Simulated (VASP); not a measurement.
# SiMo3 (Pm-3n) in VASP: a series of runs

SiMo3 is run at these levels: PBEsol; tasks: single point.

All numbers are computed with VASP 6.6.1; they aren't measurements. Logs are shortened: lines on timing, memory, paths and dates and some standing lists are left out, and cuts for length are marked.

### 1 The cell of the first run

Symmetry: Pm-3n, No. 223, cubic system. The conventional cell has a = 4.889 Å, b = 4.889 Å, c = 4.889 Å, α = 90.00°, β = 90.00°, γ = 90.00°. Si (site symmetry m-3) has 12 Mo at 2.73 Å within 3.6 Å. Mo (site symmetry -4m2) has 10 Mo at 2.44 to 2.99 Å and 4 Si at 2.73 Å within 3.2 Å.

### 2 Single point, PBEsol

Input file INCAR:

```
ALGO = Normal
EDIFF = 1E-6
ENCUT = 500
GGA = PS
GGA_COMPAT = False
ISIF = 2
ISMEAR = 0
LASPH = True
LCHARG = False
LREAL = False
LWAVE = False
NBANDS = 56
NELM = 120
PREC = Accurate
SIGMA = 0.1
```

Input file KPOINTS:

```
k-points
0
Gamma
  4 4 4
```

Input file POSCAR:

```
SiMo3
1.0
    4.8890000000      0.0000000000      0.0000000000
    0.0000000000      4.8890000000      0.0000000000
    0.0000000000      0.0000000000      4.8890000000
Si Mo
2 6
Direct
    0.0000000000      0.0000000000      0.0000000000
    0.5000000000      0.5000000000      0.5000000000
    0.2500000000      0.0000000000      0.5000000000
    0.5000000000      0.7500000000      0.0000000000
    0.7500000000      0.0000000000      0.5000000000
    0.5000000000      0.2500000000      0.0000000000
    0.0000000000      0.5000000000      0.7500000000
    0.0000000000      0.5000000000      0.2500000000
```

Potentials or basis: VASP PAW PBE potentials, release 64 (Si, Mo_sv).

On the command line:

```sh
> cat potpaw_PBE.64/Si/POTCAR potpaw_PBE.64/Mo_sv/POTCAR > POTCAR
> mpirun -np 1 vasp_std > vasp.out
```

OUTCAR:

```text
EDIFF = 1E-6
   ENCUT = 500
   GGA = PS
   ISIF = 2
   ISMEAR = 0
   LASPH = True
   LREAL = False
   NELM = 120
   PREC = Accurate

 ion  position               nearest neighbor table
   1  0.000  0.000  0.000-   3 2.73   4 2.73   5 2.73   6 2.73   7 2.73   8 2.73   3 2.73   5 2.73
                             7 2.73   8 2.73   4 2.73   6 2.73
   2  0.500  0.500  0.500-   3 2.73   4 2.73   5 2.73   6 2.73   7 2.73   8 2.73   4 2.73   6 2.73
                             3 2.73   5 2.73   7 2.73   8 2.73
   3  0.250  0.000  0.500-   5 2.44   5 2.44   1 2.73   1 2.73   2 2.73   2 2.73   8 2.99   4 2.99
                             4 2.99   6 2.99   6 2.99   7 2.99   8 2.99   7 2.99
   4  0.500  0.750  0.000-   6 2.44   6 2.44   1 2.73   2 2.73   2 2.73   1 2.73   8 2.99   5 2.99
                             3 2.99   5 2.99   3 2.99   7 2.99   7 2.99   8 2.99
   5  0.750  0.000  0.500-   3 2.44   3 2.44   1 2.73   1 2.73   2 2.73   2 2.73   8 2.99   4 2.99
                             4 2.99   6 2.99   6 2.99   7 2.99   8 2.99   7 2.99
   6  0.500  0.250  0.000-   4 2.44   4 2.44   1 2.73   2 2.73   2 2.73   1 2.73   8 2.99   3 2.99
                             3 2.99   5 2.99   5 2.99   7 2.99   7 2.99   8 2.99
   7  0.000  0.500  0.750-   8 2.44   8 2.44   1 2.73   2 2.73   1 2.73   2 2.73   3 2.99   4 2.99
                             5 2.99   3 2.99   5 2.99   6 2.99   4 2.99   6 2.99
   8  0.000  0.500  0.250-   7 2.44   7 2.44   1 2.73   2 2.73   1 2.73   2 2.73   3 2.99   4 2.99
                             5 2.99   3 2.99   5 2.99   6 2.99   4 2.99   6 2.99

  LATTYP: Found a simple cubic cell.
 ALAT       =     4.8890000000

  Lattice vectors:

 A1 = (   4.8890000000,   0.0000000000,   0.0000000000)
 A2 = (   0.0000000000,   4.8890000000,   0.0000000000)
 A3 = (   0.0000000000,   0.0000000000,   4.8890000000)

Analysis of symmetry for initial positions (statically):
=====================================================================
 Subroutine PRICEL returns:
 Original cell was already a primitive cell.

 Routine SETGRP: Setting up the symmetry group for a
 simple cubic supercell.

 Subroutine GETGRP returns: Found 48 space group operations
 (whereof 24 operations were pure point group operations)
 out of a pool of 48 trial point group operations.

The static configuration has the point symmetry T_h .
 The point group associated with its full space group is O_h .

Analysis of symmetry for dynamics (positions and initial velocities):
=====================================================================
 Subroutine PRICEL returns:
 Original cell was already a primitive cell.

 Routine SETGRP: Setting up the symmetry group for a
 simple cubic supercell.

 Subroutine GETGRP returns: Found 48 space group operations
 (whereof 24 operations were pure point group operations)
 out of a pool of 48 trial point group operations.

[... 111 lines left out ...]
   EMIN   =  10.00;   EMAX   =-10.00  energy-range for DOS
   EFERMI =   0.00;   METHOD = LEGACY
   ISMEAR =     0;   SIGMA  =   0.10  broadening in eV -4-tet -1-fermi 0-gaus
   EFERMI_NEDOS =   21; number of points for ismear=-14 and -15
   IALGO  =     38    algorithm
   IMIX   =      4    mixing-type and parameters
     AMIX     =   0.40;   BMIX     =  1.00
     AMIX_MAG =   1.60;   BMIX_MAG =  1.00
  volume/ion in A,a.u.               =      14.61        98.57
  Fermi-wavevector in a.u.,A,eV,Ry     =   1.511648  2.856601 31.090405  2.285080
  Thomas-Fermi vector in A             =   2.621677
   LORBIT       =      0    0 simple, 1 ext, 2 COOP (PROOUT), +10 PAW based schemes
   GGA     = PS    functional components
   LHFCALC =     F    Hartree Fock is set to
   AEXX    =    0.0000 exact exchange contribution
   IVDW    =     0    specifies the selected vdW correction
   LEPSILON=     F    determine dielectric tensor
   LRPA    =     F    only Hartree local field effects (RPA)
 non-spin polarized calculation
 Gauss-broadening in eV      SIGMA  =   0.10
  energy-cutoff  :      500.00
  volume of cell :      116.86
 maximum number of plane-waves:      3016
 NGX is ok and might be reduce to    36

 number of electron      91.9999979 magnetization

 Free energy of the ion-electron system (eV)
  ---------------------------------------------------
  ext. energy  EPLUGINS =         0.00000000
  ---------------------------------------------------
  free energy    TOTEN  =       -84.96816379 eV

  energy without entropy =      -84.93787710  energy(sigma->0) =      -84.95302044

 E-fermi :  12.5946     XC(G=0): -13.2329

 val. band max:       12.5588167079   @ k =   0.5000   0.5000   0.0000
 cond. band min:      12.6347521564   @ k =   0.5000   0.2500   0.0000
 fundamental gap:      0.0759354485
 Fermi energy:        12.5945731760

 k-point     1 :       0.0000    0.0000    0.0000
  band No.  band energies     occupation
      1     -48.5366      2.00000
      2     -48.4199      2.00000
      3     -48.4199      2.00000
      4     -48.0885      2.00000
      5     -48.0885      2.00000
      6     -48.0885      2.00000
[... 579 lines left out ...]
     55      14.8886      0.00000
     56      14.8886      0.00000

------------------------ aborting loop because EDIFF is reached ----------------------------------------

  FORCE on cell =-STRESS in cart. coord.  units (eV):
  Direction    XX          YY          ZZ          XY          YZ          ZX
  --------------------------------------------------------------------------------------
  -------------------------------------------------------------------------------------
  Total       -2.0933562     -2.0933562     -2.0933562     -0.0000000     -0.0000000      0.0000000
  in kB      -28.7007742    -28.7007742    -28.7007742     -0.0000000     -0.0000000      0.0000000
  external PRESSURE =     -28.7007742 kB  Pullay stress =       0.0000000 kB

 VOLUME and BASIS-vectors are now :
 -----------------------------------------------------------------------------
  energy-cutoff  :      500.00
  volume of cell :      116.86
      direct lattice vectors                 reciprocal lattice vectors
     4.889000000  0.000000000  0.000000000     0.204540806  0.000000000  0.000000000
     0.000000000  4.889000000  0.000000000     0.000000000  0.204540806  0.000000000
     0.000000000  0.000000000  4.889000000     0.000000000  0.000000000  0.204540806

 POSITION                                       TOTAL-FORCE (eV/Angst)
 -----------------------------------------------------------------------------------
      0.00000      0.00000      0.00000        -0.000000      0.000000     -0.000000
      2.44450      2.44450      2.44450        -0.000000      0.000000     -0.000000
      1.22225      0.00000      2.44450        -0.000000      0.000000      0.000000
      2.44450      3.66675      0.00000         0.000000      0.000000      0.000000
      3.66675      0.00000      2.44450         0.000000     -0.000000      0.000000
      2.44450      1.22225      0.00000         0.000000     -0.000000      0.000000
      0.00000      2.44450      3.66675        -0.000000      0.000000     -0.000000
      0.00000      2.44450      1.22225        -0.000000     -0.000000      0.000000
 -----------------------------------------------------------------------------------
    total drift:                                0.000000      0.000000     -0.000000

  FREE ENERGIE OF THE ION-ELECTRON SYSTEM (eV)
  ---------------------------------------------------
  free  energy   TOTEN  =       -84.9681637929 eV

  energy  without entropy=      -84.9378770968  energy(sigma->0) =      -84.95302044
```

stdout:

```text
POSCAR found type information on POSCAR SiMo
 POSCAR found :  2 types and       8 ions
 scaLAPACK will be used
 -----------------------------------------------------------------------------
|                                                                             |
|                                                                             |
|     You enforced a specific xc type in the INCAR file but a different       |
|     I HOPE YOU KNOW WHAT YOU ARE DOING!                                     |
|                                                                             |
 -----------------------------------------------------------------------------

 LDA part: xc-table for (Slater+PW92), standard interpolation
 POSCAR, INCAR and KPOINTS ok, starting setup
 FFT: planning ... GRIDC
 FFT: planning ... GRID_SOFT
 FFT: planning ... GRID
 WAVECAR not read
 entering main loop
```

It took 1.7 min on 1 thread of Intel Xeon (Emerald Rapids), shared host; peak memory 0.22 GiB.

Results:

* Free energy: -84.9682 eV
* Pressure: -2.9 GPa
* Band gap on the k mesh: zero (bands 46 and 47 overlap by 2.43 eV)

Caveat: the PAW data sets were made with another functional, which shifts forces and pressure a little.

### 3 Single point, PBEsol

This run uses another cell than the first one, of 14.36 Å³/atom.

Input file INCAR:

```
ALGO     = Normal         # electronic algorithm
EDIFF    = 1E-6           # SCF threshold, eV
ENCUT    = 500            # plane-wave cutoff, eV
GGA      = PS             # functional
GGA_COMPAT= False        
ISIF     = 2              # what is computed and relaxed
ISMEAR   = 0              # smearing method
LASPH    = True           # aspherical terms in the spheres
LCHARG   = True           # write CHGCAR
LELF     = True           # ELF
LREAL    = False          # projectors in reciprocal space
LVHAR    = True         
LWAVE    = False          # write WAVECAR
NBANDS   = 56             # bands
NELM     = 120            # most SCF steps
PREC     = Accurate       # precision mode
SIGMA    = 0.15           # smearing width, eV
```

Input file KPOINTS:

```
k-points
0
Gamma
  8 8 8
```

Edit POSCAR of step 2 so:

```diff
@@ -2,5 +2,5 @@
 1.0
-    4.8890000000      0.0000000000      0.0000000000
-    0.0000000000      4.8890000000      0.0000000000
-    0.0000000000      0.0000000000      4.8890000000
+    4.8615851673      0.0000000000      0.0000000000
+    0.0000000000      4.8615851673      0.0000000000
+    0.0000000000      0.0000000000      4.8615851673
 Si Mo
```

Potentials or basis: VASP PAW PBE potentials, release 64 (Si, Mo_sv).

On the command line:

```sh
> cat potpaw_PBE.64/Si/POTCAR potpaw_PBE.64/Mo_sv/POTCAR > POTCAR
> mpirun -np 1 vasp_std > vasp.out
```

OUTCAR:

```text
EDIFF = 1E-6
   ENCUT = 500
   GGA = PS
   ISIF = 2
   ISMEAR = 0
   LASPH = True
   LREAL = False
   NELM = 120
   PREC = Accurate

 ion  position               nearest neighbor table
   1  0.000  0.000  0.000-   3 2.72   4 2.72   5 2.72   6 2.72   7 2.72   8 2.72   3 2.72   5 2.72
                             7 2.72   8 2.72   4 2.72   6 2.72
   2  0.500  0.500  0.500-   3 2.72   4 2.72   5 2.72   6 2.72   7 2.72   8 2.72   4 2.72   6 2.72
                             3 2.72   5 2.72   7 2.72   8 2.72
   3  0.250  0.000  0.500-   5 2.43   5 2.43   1 2.72   1 2.72   2 2.72   2 2.72   8 2.98   4 2.98
                             4 2.98   6 2.98   6 2.98   7 2.98   8 2.98   7 2.98
   4  0.500  0.750  0.000-   6 2.43   6 2.43   1 2.72   2 2.72   2 2.72   1 2.72   8 2.98   5 2.98
                             3 2.98   5 2.98   3 2.98   7 2.98   7 2.98   8 2.98
   5  0.750  0.000  0.500-   3 2.43   3 2.43   1 2.72   1 2.72   2 2.72   2 2.72   8 2.98   4 2.98
                             4 2.98   6 2.98   6 2.98   7 2.98   8 2.98   7 2.98
   6  0.500  0.250  0.000-   4 2.43   4 2.43   1 2.72   2 2.72   2 2.72   1 2.72   8 2.98   3 2.98
                             3 2.98   5 2.98   5 2.98   7 2.98   7 2.98   8 2.98
   7  0.000  0.500  0.750-   8 2.43   8 2.43   1 2.72   2 2.72   1 2.72   2 2.72   3 2.98   4 2.98
                             5 2.98   3 2.98   5 2.98   6 2.98   4 2.98   6 2.98
   8  0.000  0.500  0.250-   7 2.43   7 2.43   1 2.72   2 2.72   1 2.72   2 2.72   3 2.98   4 2.98
                             5 2.98   3 2.98   5 2.98   6 2.98   4 2.98   6 2.98

  LATTYP: Found a simple cubic cell.
 ALAT       =     4.8615851673

  Lattice vectors:

 A1 = (   4.8615851673,   0.0000000000,   0.0000000000)
 A2 = (   0.0000000000,   4.8615851673,   0.0000000000)
 A3 = (   0.0000000000,   0.0000000000,   4.8615851673)

Analysis of symmetry for initial positions (statically):
=====================================================================
 Subroutine PRICEL returns:
 Original cell was already a primitive cell.

 Routine SETGRP: Setting up the symmetry group for a
 simple cubic supercell.

 Subroutine GETGRP returns: Found 48 space group operations
 (whereof 24 operations were pure point group operations)
 out of a pool of 48 trial point group operations.

[... 158 lines left out ...]
   LRPA    =     F    only Hartree local field effects (RPA)
 non-spin polarized calculation
 Gauss-broadening in eV      SIGMA  =   0.15
  energy-cutoff  :      500.00
  volume of cell :      114.90
 maximum number of plane-waves:      2968
 NGX is ok and might be reduce to    36

 number of electron      91.9999996 magnetization

 Free energy of the ion-electron system (eV)
  ---------------------------------------------------
  ext. energy  EPLUGINS =         0.00000000
  ---------------------------------------------------
  free energy    TOTEN  =       -85.12387277 eV

  energy without entropy =      -85.07729636  energy(sigma->0) =      -85.10058456

 E-fermi :  12.9203     XC(G=0): -13.3233

 val. band max:       12.9166717270   @ k =   0.3750   0.3750   0.0000
 cond. band min:      12.9423768530   @ k =   0.2500   0.1250   0.1250
 fundamental gap:      0.0257051260
 Fermi energy:        12.9202547959

 k-point     1 :       0.0000    0.0000    0.0000
  band No.  band energies     occupation
      1     -48.2723      2.00000
      2     -48.1468      2.00000
      3     -48.1468      2.00000
      4     -47.7949      2.00000
      5     -47.7949      2.00000
      6     -47.7949      2.00000
[... 1405 lines left out ...]
     55      15.1476      0.00000
     56      15.5207      0.00000

 [... further k-points ...]

------------------------ aborting loop because EDIFF is reached ----------------------------------------

  FORCE on cell =-STRESS in cart. coord.  units (eV):
  Direction    XX          YY          ZZ          XY          YZ          ZX
  --------------------------------------------------------------------------------------
  -------------------------------------------------------------------------------------
  Total        0.4685819      0.4685819      0.4685819     -0.0000000      0.0000000      0.0000000
  in kB        6.5337489      6.5337489      6.5337489     -0.0000000      0.0000000      0.0000000
  external PRESSURE =       6.5337489 kB  Pullay stress =       0.0000000 kB

 VOLUME and BASIS-vectors are now :
 -----------------------------------------------------------------------------
  energy-cutoff  :      500.00
  volume of cell :      114.90
      direct lattice vectors                 reciprocal lattice vectors
     4.861585167  0.000000000  0.000000000     0.205694226  0.000000000  0.000000000
     0.000000000  4.861585167  0.000000000     0.000000000  0.205694226  0.000000000
     0.000000000  0.000000000  4.861585167     0.000000000  0.000000000  0.205694226

 POSITION                                       TOTAL-FORCE (eV/Angst)
 -----------------------------------------------------------------------------------
      0.00000      0.00000      0.00000        -0.000000      0.000000     -0.000000
      2.43079      2.43079      2.43079        -0.000000      0.000000     -0.000000
      1.21540      0.00000      2.43079         0.000000     -0.000000      0.000000
      2.43079      3.64619      0.00000        -0.000000      0.000000      0.000000
      3.64619      0.00000      2.43079        -0.000000     -0.000000     -0.000000
      2.43079      1.21540      0.00000         0.000000     -0.000000     -0.000000
      0.00000      2.43079      3.64619         0.000000     -0.000000     -0.000000
      0.00000      2.43079      1.21540         0.000000      0.000000      0.000000
 -----------------------------------------------------------------------------------
    total drift:                                0.000000      0.000000     -0.000000

  FREE ENERGIE OF THE ION-ELECTRON SYSTEM (eV)
  ---------------------------------------------------
  free  energy   TOTEN  =       -85.1238727658 eV

  energy  without entropy=      -85.0772963626  energy(sigma->0) =      -85.10058456
```

stdout:

```text
POSCAR found type information on POSCAR SiMo
 POSCAR found :  2 types and       8 ions
 scaLAPACK will be used
 -----------------------------------------------------------------------------
|                                                                             |
|                                                                             |
|     You enforced a specific xc type in the INCAR file but a different       |
|     I HOPE YOU KNOW WHAT YOU ARE DOING!                                     |
|                                                                             |
 -----------------------------------------------------------------------------

 LDA part: xc-table for (Slater+PW92), standard interpolation
 POSCAR, INCAR and KPOINTS ok, starting setup
 FFT: planning ... GRIDC
 FFT: planning ... GRID_SOFT
 FFT: planning ... GRID
 WAVECAR not read
 entering main loop
```

Run time: 4.2 min. Hardware: 1 thread of Intel Xeon 8481C, shared host; peak memory 0.29 GiB.

Results:

| Item | Value |
| --- | --- |
| Free energy | -85.1239 eV |
| Pressure | 0.7 GPa |
| Band gap on the k mesh | zero (bands 46 and 47 overlap by 2.48 eV) |

Caveat: the PAW data sets were made with another functional, which shifts forces and pressure a little.

The gap in the log of VASP goes by the Fermi energy; the results here count the filled bands.